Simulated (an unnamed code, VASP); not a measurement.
# PdCl4: VASP beside the unnamed code

Contents of INCAR:

```
SYSTEM = PdCl4
  PREC = Accurate
  ENCUT = 520
  EDIFF = 1E-7
  ISMEAR = 0
  SIGMA = 0.1
  LREAL = .FALSE.
  LASPH = .TRUE.
  NELM = 150
  ALGO = Normal
  ISIF = 2
  LWAVE = .FALSE.
  LCHARG = .TRUE.
  ISPIN = 2
  MAGMOM = 1 0 0 0 0
  LORBIT = 11
  LMAXMIX = 4
  GGA = PE
  LELF = .TRUE.
  LVHAR = .TRUE.
  NBANDS = 31
```

File KPOINTS:

```
Automatic mesh
0
G
  4 4 4
  0 0 0
```

The input POSCAR:

```
PdCl4
1.0
   -3.6438485813      3.6438485813      2.7744739740
    3.6438485813     -3.6438485813      2.7744739740
    3.6438485813      3.6438485813     -2.7744739740
Pd Cl
1 4
Direct
    0.0000000000      0.0000000000      0.0000000000
    0.7785408007      0.7785408007      0.5570816013
    0.2214591993      0.7785408007      0.0000000000
    0.7785408007      0.2214591993      0.0000000000
    0.2214591993      0.2214591993      0.4429183987
```

Input for the unnamed code:

```yaml
crystal:
  lattice:
    - [-3.6438485813, 3.6438485813, 2.774473974]
    - [3.6438485813, -3.6438485813, 2.774473974]
    - [3.6438485813, 3.6438485813, -2.774473974]
  atoms:
    - { symbol: Pd, position: [0.0, 0.0, 0.0], spin: 1.0 }
    - { symbol: Cl, position: [0.7785408007, 0.7785408007, 0.5570816013] }
    - { symbol: Cl, position: [0.2214591993, 0.7785408007, 0.0] }
    - { symbol: Cl, position: [0.7785408007, 0.2214591993, 0.0] }
    - { symbol: Cl, position: [0.2214591993, 0.2214591993, 0.4429183987] }
basis:
  ecutwfc: 420
kpoints:
  mp_grid: { grid: [4, 4, 4] }
hamiltonian:
  xc: pbe
scf:
  occupations: { method: gaussian, width: 0.1 }
  lower_state_search: "off"
output:
  forces: true
  stress: true
  eigenvalues: true
  populations: true
magnetization:
  spin_polarized: true
```

Alike in both runs: task single point; functional PBE; k mesh 4 × 4 × 4; occupations gaussian, width 0.1 eV; collinear spin.

```csv
,VASP,unnamed code
version,VASP 6.6.1,unnamed code
potentials or method,"VASP PAW PBE potentials, release 64 (Pd, Cl)","scalar-relativistic, plane waves, PAW"
plane-wave cutoff (eV),520,420
valence electrons in the cell,38,46
```

```tsv
	VASP	unnamed code	unnamed code less VASP
gap on the k mesh at the Fermi level (eV)	none	none	-
pressure (GPa)	-0.3	-0.1	+0.16
traceless stress, the component that is largest in VASP (GPa)	-0.10	-0.20	-0.099
rms of the force components (eV/Å)	0.011	0.005	-0.0069
net moment per atom (μB)	0.00	0.00	0.000
```

Atom by atom the forces differ by 0.016 eV/Å (rms over components). A gap of «none» marks a metal or a gap that the smearing closes. VASP's potentials hold 38 valence electrons a cell and the unnamed code's 46, so a difference there can come from the potentials and not from the codes. The unnamed code's warnings: seeded moment not kept.

Cost of the runs:

- unnamed code: 12 s of wall time on 1 thread of an Arm Neoverse V2, started by `dft run input.yaml --threads 1 --pin off --max-ram 2560MiB --backend cpu --events-out ev --progress --plain --runs-dir out`.

Each run was timed once on a host shared with other jobs, which can slow it. A time includes anything else that the run computed. The unnamed code was a development build. These times show the scale of the cost.
